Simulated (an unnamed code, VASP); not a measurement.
## Two plane-wave programs on BP3

The input INCAR:

```
  ALGO = Normal
  EDIFF = 1E-6
  EDIFFG = -0.01
  ENCUT = 600
  GGA = PE
  IBRION = 2
  ISIF = 3
  ISMEAR = 0
  LASPH = T
  LCHARG = F
  LREAL = F
  LWAVE = F
  NELM = 60
  NSW = 100
  PREC = Accurate
  SIGMA = 0.02
```

Contents of KPOINTS:

```
k-points
0
Gamma
  4 6 6
```

File POSCAR:

```
BP3
1.0
    7.0586731714      0.0000000000      0.0000000000
    0.0000000000      4.6576706643      3.4970848195
    0.0000000000     -4.6576706643      3.4970848195
B P
2 6
Direct
    0.9177151950      0.5080054818      0.0080054818
    0.0822848050      0.0080054818      0.5080054818
    0.7319494578      0.2526620366      0.9958953321
    0.7319494578      0.4958953321      0.7526620366
    0.2680505422      0.7526620366      0.4958953321
    0.2680505422      0.9958953321      0.2526620366
    0.9607568048      0.2434371495      0.7434371495
    0.0392431952      0.7434371495      0.2434371495
```

Input for the unnamed code:

```yaml
crystal:
  lattice:
    - [7.0586731714, 0.0, 0.0]
    - [0.0, 4.6576706643, 3.4970848195]
    - [0.0, -4.6576706643, 3.4970848195]
  atoms:
    - { symbol: B, position: [0.917715195, 0.5080054818, 0.0080054818] }
    - { symbol: B, position: [0.082284805, 0.0080054818, 0.5080054818] }
    - { symbol: P, position: [0.7319494578, 0.2526620366, 0.9958953321] }
    - { symbol: P, position: [0.7319494578, 0.4958953321, 0.7526620366] }
    - { symbol: P, position: [0.2680505422, 0.7526620366, 0.4958953321] }
    - { symbol: P, position: [0.2680505422, 0.9958953321, 0.2526620366] }
    - { symbol: P, position: [0.9607568048, 0.2434371495, 0.7434371495] }
    - { symbol: P, position: [0.0392431952, 0.7434371495, 0.2434371495] }
basis:
  ecutwfc: 420
kpoints:
  mp_grid: { grid: [4, 6, 6] }
hamiltonian:
  xc: pbe
scf:
  occupations: { method: gaussian, width: 0.02 }
output:
  forces: true
  stress: true
  eigenvalues: true
relax:
  adjacent_minimum: "off"
  f_tol: 0.01
  max_steps: 80
  cell: { stress_tol: 0.05 }
```

Alike in both runs: task relaxation of cell and atoms; functional PBE; k mesh 4 × 6 × 6; occupations gaussian, width 0.02 eV; no spin polarisation.

|  | VASP | unnamed code |
| --- | --- | --- |
| version | VASP 6.6.1 | unnamed code |
| potentials or method | VASP PAW PBE potentials, release 64 (B, P) | scalar-relativistic, plane waves, PAW |
| plane-wave cutoff (eV) | 600 | 420 |
| valence electrons in the cell | 36 | 36 |

|  | VASP | unnamed code | unnamed code less VASP |
| --- | --- | --- | --- |
| gap on the k mesh at the Fermi level, each at its own relaxed structure (eV) | 2.11 | 2.14 | +0.031 |
| relaxed volume (Å³/atom) | 30.00 | 29.75 | -0.253 |
| relaxed length of the cell vector where the two differ most in proportion (Å) | 7.133 | 7.044 | -0.0883 |

Time and hardware:

|  | unnamed code | VASP |
| --- | --- | --- |
| wall time | 220 s | not given |
| run on | 1 thread | 1 core |
| processor | Arm Neoverse V2 | AMD EPYC 9R45 (Zen 5) |
| launch command | `dft run input.yaml --threads 1 --pin off --max-ram 2560MiB --backend cpu --events-out ev --progress --plain --runs-dir out` | `mpirun -np 1 vasp_std > vasp.out` |

Each time is that of a single run on a shared host, so it is rough. The unnamed code's time covers its whole relaxation, of 11 steps. The unnamed code was a development build. These times show the scale of the cost.
